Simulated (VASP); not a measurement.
Wanted: the native input for a VASP 6.6.1 run.

```
Task                   : single point
Functional             : PBE
Potentials or basis    : VASP PAW PBE potentials, release 64 (Ti_sv, O)
Cutoff                 : 520 eV
k mesh                 : 6 × 6 × 6
Occupations            : gaussian, width 0.05 eV
Spin                   : no spin polarisation
Hubbard terms          : Ti d U = 4.0 eV
Dipole correction      : no
Further INCAR settings : ALGO = Normal; EDIFF = 1e-06; NBANDS = 33
```

The structure of TiO2 lies in POSCAR:

```
TiO2
1.0
    2.7694294151     -2.7695063740     -0.0206655901
    2.7694294151      2.7695063740     -0.0206655901
   -2.7318590789      0.0000000000      5.0374958942
Ti O
2 4
Direct
    0.1250069486      0.8749930514      0.2500000000
    0.8749930514      0.1250069486      0.7500000000
    0.3271550908      0.0771783661      0.6543199035
    0.6728449092      0.9228216339      0.3456800965
    0.9228216339      0.6728449092      0.8456800965
    0.0771783661      0.3271550908      0.1543199035
```

This cell differs from its parent crystal: atoms shifted along a free coordinate.

These files were run (other wordings do the same):

INCAR

```
SYSTEM = TiO2
PREC = Accurate ; ENCUT = 520
EDIFF = 1E-6 ; ISMEAR = 0
SIGMA = 0.05 ; LREAL = .FALSE.
LASPH = .TRUE. ; NELM = 150
ALGO = Normal ; ISIF = 2
LWAVE = .FALSE. ; LCHARG = .TRUE.
LMAXMIX = 4 ; LDAU = .TRUE.
LDAUTYPE = 2 ; LDAUL = 2 -1
LDAUU = 4 0 ; LDAUJ = 0 0
LDAUPRINT = 1 ; GGA = PE
LELF = .TRUE. ; LVHAR = .TRUE.
NBANDS = 33
```

KPOINTS

```
Automatic mesh
0
G
  6 6 6
  0 0 0
```

Potentials or basis: VASP PAW PBE potentials, release 64 (Ti_sv, O).

Run with:

```bash
$ cat potpaw_PBE.64/Ti_sv/POTCAR potpaw_PBE.64/O/POTCAR > POTCAR
$ mpirun -np 1 vasp_std > vasp.out
```

It gave:

```json
{
 "Pressure": "-8.6 GPa",
 "Largest force": "0.152 eV/Å",
 "Band gap on the k mesh": "2.57 eV (least direct gap 2.75 eV)"
}
```

Caveat: the cell differs from its parent crystal (atoms shifted along a free coordinate); the cell stands under tension.

It took 3.3 min on 1 thread of AMD EPYC 7R13, on a shared host, peak memory 0.28 GiB.
